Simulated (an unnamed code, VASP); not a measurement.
**Ta2Ru in VASP and in the unnamed code**

```xyz
3
Lattice="-1.6013 1.6013 4.8947 1.6013 -1.6013 4.8947 1.6013 1.6013 -4.8947" Properties=species:S:1:pos:R:3 pbc="T T T"
Ta    0.0000    0.0000    6.4880
Ta    0.0000    0.0000    3.3013
Ru    0.0000    0.0000    0.0000
```

Alike in both runs: task single point; functional PBE; k mesh 20 × 20 × 20; occupations gaussian, width 0.1 eV; no spin polarisation.

|  | VASP | unnamed code |
| --- | --- | --- |
| version | VASP 6.6.1 | unnamed code |
| potentials or method | VASP PAW PBE potentials, release 64 (Ta_pv, Ru_pv) | scalar-relativistic, plane waves, PAW |
| plane-wave cutoff (eV) | 520 | 420 |
| valence electrons in the cell | 36 | 42 |

VASP gave:

```
gap on the k mesh at the Fermi level (eV) : none
pressure (GPa)                            : 0.1
```

**Question.** What did the unnamed code give for the same quantities?

**Answer.** gap on the k mesh at the Fermi level (eV): none; pressure (GPa): 0.0.

A gap of «none» marks a metal or a gap that the smearing closes. VASP's potentials hold 36 valence electrons a cell and the unnamed code's 42, so a difference there can come from the potentials and not from the codes.

Spin-orbit coupling is off throughout.

How long it took:

|  | VASP | unnamed code |
| --- | --- | --- |
| wall time | not given | 119 s |
| run on | 1 core | 1 thread |
| processor | virtual AMD Turin | AMD EPYC 7R43 (Zen 3) |
| launch command | `mpirun -np 1 vasp_std > vasp.out` | `dft run input.yaml --threads 1 --pin off --max-ram 2560MiB --backend cpu --events-out ev --progress --plain --runs-dir out` |

Each run was timed once on a host shared with other jobs, which can slow it. A run may also have computed things that aren't shown. The unnamed code was a development build.
